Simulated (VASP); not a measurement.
SnO2: single point with PBEsol

Crystal: SnO2.

```xyz
6
Lattice="4.7687 0.0000 0.0000 0.0000 4.7701 0.0000 0.0000 0.0000 3.0835" Properties=species:S:1:pos:R:3 pbc="T T T"
Sn    2.3843    2.3850    1.5417
Sn    0.0000    0.0000    0.0000
O     1.4496    1.4509    0.0000
O     3.8339    0.9341    1.5417
O     0.9347    3.8359    1.5417
O     3.3191    3.3192    0.0000
```

This cell differs from its parent crystal: strain along c alone, the other axes held: -4.0 %, then relaxed in part.

```yaml
Program: VASP 6.6.1
Task: single point
Functional: PBEsol
Potentials_or_basis: VASP PAW PBE potentials, release 64 (Sn_d, O)
Cutoff: 520 eV
k_mesh: 6 × 6 × 8
Occupations: gaussian, width 0.02 eV
Spin: no spin polarisation
```

```json
{
  "Pressure": "11.1 GPa",
  "Largest force": "0.025 eV/Å",
  "Band gap on the k mesh": "1.45 eV"
}
```

Forces on the atoms (eV/Å):
```
Sn   0.000  0.000  0.000
Sn   0.000  0.000  0.000
O   -0.018 -0.018  0.000
O   -0.018  0.018  0.000
O    0.018 -0.018  0.000
O    0.018  0.018  0.000
```

Stress tensor (GPa, compression positive):
```
 7.01  0.00  0.00
 0.00  6.99  0.00
 0.00  0.00 19.33
```

Levels at points of the mesh, in eV from the valence-band top:
```csv
k point,band 24,band 25,band 26,band 27,band 28,band 29
"(0.00, 0.00, 0.00)",-0.88,-0.88,0.00,1.45,6.51,6.51
"(0.50, 0.00, 0.00)",-1.12,-0.69,-0.69,4.59,4.59,7.37
"(0.00, 0.50, 0.00)",-1.12,-0.69,-0.69,4.59,4.59,7.37
"(0.50, 0.50, 0.00)",-1.22,-1.03,-1.03,5.15,5.15,7.74
"(0.00, 0.00, 0.50)",-1.74,-1.31,-1.31,6.34,6.34,9.55
"(0.50, 0.00, 0.50)",-1.20,-0.79,-0.79,6.58,6.58,7.81
"(0.00, 0.50, 0.50)",-1.20,-0.79,-0.79,6.58,6.58,7.80
"(0.50, 0.50, 0.50)",-1.02,-0.94,-0.94,4.78,4.78,8.86
```

Run time: 97 s on 1 thread of AMD EPYC 9R45 (Zen 5), on a shared host, peak memory 0.24 GiB.

Caveat: the cell differs from its parent crystal (strain along c alone, the other axes held: -4.0 %, then relaxed in part); the stress differs along the axes, from 7 to 19 GPa; the PAW data sets were made with another functional, which shifts forces and pressure a little; spin-orbit coupling is left out, which moves the levels of the heavy elements.
